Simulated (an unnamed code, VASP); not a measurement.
One calculation of Te2W, two programs

```xyz
3
Lattice="3.4015 0.0000 0.0000 -1.7008 2.9458 0.0000 0.0000 0.0000 24.7000" Properties=species:S:1:pos:R:3 pbc="T T T"
Te    1.7008    0.9819    7.3034
Te    1.7008    0.9819   10.9994
W     0.0000    1.9639    9.1502
```

Alike in both runs: task single point; functional PBEsol; dispersion D4; k mesh 12 × 12 × 1; occupations gaussian, width 0.04 eV; no spin polarisation.

|  | VASP | unnamed code |
| --- | --- | --- |
| version | VASP 6.6.1 | unnamed code |
| potentials or method | VASP PAW PBE potentials, release 64 (Te, W_sv) | scalar-relativistic, plane waves, PAW |
| plane-wave cutoff (eV) | 400 | 420 |
| valence electrons in the cell | 26 | 46 |

|  | VASP | unnamed code | unnamed code less VASP |
| --- | --- | --- | --- |
| gap on the k mesh at the Fermi level (eV) | 1.25 | 1.25 | -0.004 |
| least direct gap on the mesh (eV) | 1.55 | 1.56 | +0.005 |
| rms of the force components (eV/Å) | 0.013 | 0.018 | +0.0047 |

VASP's potentials were made for PBE, not for PBEsol, and the unnamed code warns of the same on its side. VASP's potentials hold 26 valence electrons a cell and the unnamed code's 46, so a difference there can come from the potentials and not from the codes.

Neither program's run includes spin-orbit coupling.

Time and hardware:

- unnamed code: 6.5 s of wall time on 2 threads of an Intel Xeon Platinum 8488C (Sapphire Rapids), started by `dft run input.yaml --threads 2 --pin off --max-ram 5120MiB --backend cpu --events-out ev --progress --plain --runs-dir out`.

Each run was timed once on a shared host, so it is rough. A time includes anything else that the run computed. The unnamed code was a development build. These times show the scale of the cost.
